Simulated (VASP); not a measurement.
# Rb (P6/mmm) in VASP: relaxation of cell and atoms with revPBE

Aim: the relaxation of cell and atoms of Rb with revPBE.

Everything below comes from runs of VASP 6.6.1. Logs are shortened: lines on timing, memory, paths and dates and some standing lists are left out, and cuts for length are marked.

## Step 1: The cell of the first run

The structure is hexagonal, space group P6/mmm (No. 191). The conventional cell has a = 7.896 Å, b = 7.896 Å, c = 4.840 Å, α = 90.00°, β = 90.00°, γ = 120.00°.

This isn't the form of Rb at room conditions, which is bcc.

## Step 2: Relaxation of cell and atoms, revPBE

The input, INCAR:

```
SYSTEM = Rb
PREC = Accurate
ENCUT = 600
EDIFF = 1E-7
ISMEAR = -1
SIGMA = 0.1
LREAL = .FALSE.
LASPH = .TRUE.
NELM = 100
ALGO = Normal
ISIF = 3
LWAVE = .FALSE.
LCHARG = .FALSE.
GGA = RE
IBRION = 2
NSW = 80
EDIFFG = -0.01
```

The input, KPOINTS:

```
regular mesh
0
G
  5 5 7
  0 0 0
```

The input, POSCAR:

```
Rb
1.0
    7.8956864786      0.0000000000      0.0000000000
   -3.9478432393      6.8378650708      0.0000000000
    0.0000000000      0.0000000000      4.8400558114
Rb
3
Direct
    0.0000000000      0.0000000000      0.0000000000
    0.3333333333      0.6666666667      0.5000000000
    0.6666666667      0.3333333333      0.5000000000
```

Potentials or basis: VASP PAW PBE potentials, release 64 (Rb_sv).

On the command line:

```bash
cat potpaw_PBE.64/Rb_sv/POTCAR > POTCAR
mpirun -np 1 vasp_std > vasp.out
```

OUTCAR:

```text
SYSTEM = Rb
   PREC = Accurate
   ENCUT = 600
   EDIFF = 1E-7
   ISMEAR = -1
   LREAL = .FALSE.
   LASPH = .TRUE.
   NELM = 100
   ISIF = 3
   GGA = RE
   IBRION = 2
   NSW = 80
   EDIFFG = -0.01

 ion  position               nearest neighbor table
   1  0.000  0.000  0.000-   2 5.16   3 5.16   2 5.16   3 5.16   3 5.16   3 5.16   2 5.16   2 5.16
                             3 5.16   3 5.16   2 5.16   2 5.16
   2  0.333  0.667  0.500-   3 4.56   3 4.56   3 4.56   1 5.16   1 5.16   1 5.16   1 5.16   1 5.16
                             1 5.16
   3  0.667  0.333  0.500-   2 4.56   2 4.56   2 4.56   1 5.16   1 5.16   1 5.16   1 5.16   1 5.16
                             1 5.16

  LATTYP: Found a hexagonal cell.
 ALAT       =     7.8956864786
 C/A-ratio  =     0.6130000000

  Lattice vectors:

 A1 = (   7.8956864786,   0.0000000000,   0.0000000000)
 A2 = (  -3.9478432393,   6.8378650708,   0.0000000000)
 A3 = (   0.0000000000,   0.0000000000,   4.8400558114)

Analysis of symmetry for initial positions (statically):
=====================================================================
 Subroutine PRICEL returns:
 Original cell was already a primitive cell.

 Routine SETGRP: Setting up the symmetry group for a
 hexagonal supercell.

 Subroutine GETGRP returns: Found 24 space group operations
 (whereof 24 operations were pure point group operations)
 out of a pool of 24 trial point group operations.

The static configuration has the point symmetry D_6h.

Analysis of symmetry for dynamics (positions and initial velocities):
=====================================================================
 Subroutine PRICEL returns:
 Original cell was already a primitive cell.

 Routine SETGRP: Setting up the symmetry group for a
 hexagonal supercell.

 Subroutine GETGRP returns: Found 24 space group operations
 (whereof 24 operations were pure point group operations)
 out of a pool of 24 trial point group operations.

The dynamic configuration has the point symmetry D_6h.

 Subroutine INISYM returns: Found 24 space group operations
 (whereof 24 operations are pure point group operations),
 and found     1 'primitive' translations

----------------------------------------------------------------------------------------

                                     Primitive cell

  volume of cell :     261.3129

  direct lattice vectors                    reciprocal lattice vectors
     7.895686479  0.000000000  0.000000000     0.126651432  0.073122238  0.000000000
    -3.947843239  6.837865071  0.000000000     0.000000000  0.146244477  0.000000000
     0.000000000  0.000000000  4.840055811     0.000000000  0.000000000  0.206609188

  length of vectors
     7.895686479  7.895686479  4.840055811     0.146244477  0.146244477  0.206609188

  position of ions in fractional coordinates (direct lattice)
     0.000000000  0.000000000  0.000000000
     0.333333333  0.666666667  0.500000000
     0.666666667  0.333333333  0.500000000

  ion indices of the primitive-cell ions
   primitive index   ion index
                 1           1
                 2           2
                 3           3

----------------------------------------------------------------------------------------

 KPOINTS: regular mesh

Automatic generation of k-mesh.
 Grid dimensions read from file:
 generate k-points for:    5    5    7

 Generating k-lattice:

  Cartesian coordinates                     Fractional coordinates (reciprocal lattice)
     0.025330286  0.014624448  0.000000000     0.200000000  0.000000000  0.000000000
     0.000000000  0.029248895  0.000000000     0.000000000  0.200000000  0.000000000
     0.000000000  0.000000000  0.029515598     0.000000000  0.000000000  0.142857143

  Length of vectors
     0.029248895  0.029248895  0.029515598

  Shift w.r.t. Gamma in fractional coordinates (k-lattice)
     0.000000000  0.000000000  0.000000000

 Subroutine IBZKPT returns following result:
 ===========================================

 Found     20 irreducible k-points:

 Following reciprocal coordinates:
            Coordinates               Weight
  0.000000  0.000000  0.000000      1.000000
  0.200000 -0.000000  0.000000      6.000000
  0.400000 -0.000000  0.000000      6.000000
  0.200000  0.200000  0.000000      6.000000
  0.400000  0.200000  0.000000      6.000000
  0.000000  0.000000  0.142857      2.000000
[... 12 lines left out ...]
  0.200000  0.200000  0.428571     12.000000
  0.400000  0.200000  0.428571     12.000000
   k-points           NKPTS =     20   k-points in BZ     NKDIM =     20   number of bands    NBANDS=     17
   number of dos      NEDOS =    301   number of ions     NIONS =      3
   total plane-waves  NPLWV = 163840
   dimension x,y,z NGX =    64 NGY =   64 NGZ =   40
   dimension x,y,z NGXF=   128 NGYF=  128 NGZF=   80
   ions per type =               3
   NGX,Y,Z   is equivalent  to a cutoff of  13.48, 13.48, 13.74 a.u.
   NGXF,Y,Z  is equivalent  to a cutoff of  26.95, 26.95, 27.48 a.u.
 SYSTEM =  Rb
   PREC   = accura    normal or accurate (medium, high low for compatibility)
   ISTART =      0    job   : 0-new  1-cont  2-samecut
   ICHARG =      2    charge: 1-file 2-atom 10-const
   ISPIN  =      1    spin polarized calculation?
   LNONCOLLINEAR =      F non collinear calculations
   LSORBIT =      F    spin-orbit coupling
   LASPH  =      T    aspherical Exc in radial PAW
   ENCUT  =  600.0 eV  44.10 Ry    6.64 a.u.  15.77 15.77  9.67*2*pi/ulx,y,z
   NELM   =    100;   NELMIN=  2; NELMDL= -5     # of ELM steps
   EDIFF  = 0.1E-06   stopping-criterion for ELM
   LREAL  =      F    real-space projection
   EDIFFG = -.1E-01   stopping-criterion for IOM
   NSW    =     80    number of steps for IOM
   IBRION =      2    ionic relax: 0-MD 1-quasi-New 2-CG
   NFREE  =      1    steps in history (QN), initial steepest desc. (CG)
   ISIF   =      3    stress and relaxation
   ISYM   =      2    0-nonsym 1-usesym 2-fastsym
   POTIM  = 0.5000    time-step for ionic-motion
   TEBEG  =    0.0;   TEEND  =   0.0 temperature during run
   PSTRESS=    0.0 pullay stress
   NELECT =      27.0000    total number of electrons
   NUPDOWN=      -1.0000    fix difference up-down
   EMIN   =  10.00;   EMAX   =-10.00  energy-range for DOS
   EFERMI =   0.00;   METHOD = LEGACY
   ISMEAR =    -1;   SIGMA  =   0.10  broadening in eV -4-tet -1-fermi 0-gaus
   EFERMI_NEDOS =   21; number of points for ismear=-14 and -15
   IALGO  =     38    algorithm
   IMIX   =      4    mixing-type and parameters
     AMIX     =   0.40;   BMIX     =  1.00
     AMIX_MAG =   1.60;   BMIX_MAG =  1.00
  volume/ion in A,a.u.               =      87.10       587.81
  Fermi-wavevector in a.u.,A,eV,Ry     =   0.768203  1.451693  8.029279  0.590135
  Thomas-Fermi vector in A             =   1.868925
   LORBIT       =      0    0 simple, 1 ext, 2 COOP (PROOUT), +10 PAW based schemes
   GGA     = RE    functional components
   LHFCALC =     F    Hartree Fock is set to
   AEXX    =    0.0000 exact exchange contribution
   IVDW    =     0    specifies the selected vdW correction
   LEPSILON=     F    determine dielectric tensor
   LRPA    =     F    only Hartree local field effects (RPA)
 conjugate gradient relaxation of ions
 non-spin polarized calculation
  energy-cutoff  :      600.00
  volume of cell :      261.31
 maximum number of plane-waves:      8773
 NGX is ok and might be reduce to    64

--------------------------------------- Ionic step        1  -------------------------------------------

 number of electron      27.0000000 magnetization

 Free energy of the ion-electron system (eV)
  ---------------------------------------------------
  ext. energy  EPLUGINS =         0.00000000
  ---------------------------------------------------
  free energy    TOTEN  =        -2.47940444 eV

  energy without entropy =       -2.39688582  energy(sigma->0) =       -2.43814513

------------------------ aborting loop because EDIFF is reached ----------------------------------------

  FORCE on cell =-STRESS in cart. coord.  units (eV):
  Direction    XX          YY          ZZ          XY          YZ          ZX
  --------------------------------------------------------------------------------------
  -------------------------------------------------------------------------------------
  Total        0.7790063      0.7790063      0.4956844      0.0000000      0.0000000      0.0000000
  in kB        4.7762909      4.7762909      3.0391702      0.0000000      0.0000000      0.0000000
  external PRESSURE =       4.1972507 kB  Pullay stress =       0.0000000 kB
[... 22 lines left out ...]
  energy  without entropy=       -2.3968858218  energy(sigma->0) =       -2.43814513

--------------------------------------- Ionic step        2  -------------------------------------------

 number of electron      27.0000000 magnetization

 E-fermi :   0.1432     XC(G=0):  -5.3750

 val. band max:        0.1262092840   @ k =   0.2000   0.2000   0.1429
 cond. band min:       0.3397311802   @ k =   0.4000   0.2000   0.4286
 fundamental gap:      0.2135218962
 Fermi energy:         0.1431659637

 k-point     1 :       0.0000    0.0000    0.0000
  band No.  band energies     occupation
      1     -28.8427      2.00000
      2     -28.8361      2.00000
      3     -28.7368      2.00000
      4     -12.9776      2.00000
      5     -12.9776      2.00000
      6     -12.9080      2.00000
[... 9 lines left out ...]
     16       1.2383      0.00004
     17       1.2384      0.00004
[... 560 lines left out ...]
  energy  without entropy=       -2.4404222315  energy(sigma->0) =       -2.48397369

--------------------------------------- Ionic step        7  -------------------------------------------

 number of electron      27.0000000 magnetization

 Free energy of the ion-electron system (eV)
  ---------------------------------------------------
  ext. energy  EPLUGINS =         0.00000000
  ---------------------------------------------------
  free energy    TOTEN  =        -2.52763241 eV

  energy without entropy =       -2.44066767  energy(sigma->0) =       -2.48415004

 E-fermi :  -0.0957     XC(G=0):  -5.1253

 val. band max:       -0.1322643266   @ k =   0.2000   0.2000   0.1429
 cond. band min:       0.0820619134   @ k =   0.2000  -0.0000   0.0000
 fundamental gap:      0.2143262400
 Fermi energy:        -0.0956876903

 k-point     1 :       0.0000    0.0000    0.0000
  band No.  band energies     occupation
      1     -29.1270      2.00000
      2     -29.1234      2.00000
      3     -29.0500      2.00000
      4     -13.2409      2.00000
      5     -13.2409      2.00000
      6     -13.1948      2.00000
[... 9 lines left out ...]
     16       0.9286      0.00007
     17       0.9286      0.00007
[... 408 lines left out ...]
  FREE ENERGIE OF THE ION-ELECTRON SYSTEM (eV)
  ---------------------------------------------------
  free  energy   TOTEN  =        -2.5276324081 eV

  energy  without entropy=       -2.4406676698  energy(sigma->0) =       -2.48415004

 reached required accuracy - stopping structural energy minimisation
```

It took 8.4 min on 1 thread of Intel Xeon Platinum 8488C (Sapphire Rapids), shared host; peak memory 0.48 GiB.

Results:

| Item | Value |
| --- | --- |
| Free energy | -2.5276 eV |
| Relaxed volume | 100.30 Å³/atom |
| Relaxed cell | a = 8.350 Å, b = 8.350 Å, c = 4.983 Å, α = 90.00°, β = 90.00°, γ = 120.00° |
| Space group after relaxing (to 0.1 Å) | P6/mmm (No. 191) |
| Energy gained by relaxing | 16.1 meV/atom |
| Ionic steps | 7 |
| Pressure after relaxing | 0.0 GPa |
| Band gap on the k mesh | zero (an odd number of electrons rules out a gap without spin polarisation) |

The path:
| step | energy change (eV) | largest force (eV/Å) | pressure (GPa) | volume (Å³) |
| --- | --- | --- | --- | --- |
| 1 | 0.0000 | 0.0000 | 0.42 | 261.31 |
| 2 | -0.0203 | 0.0000 | 0.30 | 270.04 |
| 3 | -0.0474 | 0.0000 | 0.04 | 296.08 |
| 4 | -0.0480 | 0.0000 | 0.00 | 300.57 |
| 5 | -0.0480 | 0.0000 | -0.01 | 301.39 |
| 6 | -0.0481 | 0.0000 | -0.01 | 301.27 |
| 7 | -0.0482 | 0.0000 | 0.00 | 300.91 |

Final structure:
```yaml
crystal:
  lattice:
    - [8.35048, 0.00000, 0.00000]
    - [-4.17524, 7.23173, 0.00000]
    - [0.00000, 0.00000, 4.98298]
  atoms:
    - { symbol: Rb, position: [0.00000, 0.00000, 0.00000] }
    - { symbol: Rb, position: [0.33333, 0.66667, 0.50000] }
    - { symbol: Rb, position: [0.66667, 0.33333, 0.50000] }
```

Caveat: the volume moved by over 15 % at a fixed basis, so the end points are rough; the PAW data sets were made with another functional, which shifts forces and pressure a little.

The gap in the log of VASP goes by the Fermi energy; the results here count the filled bands.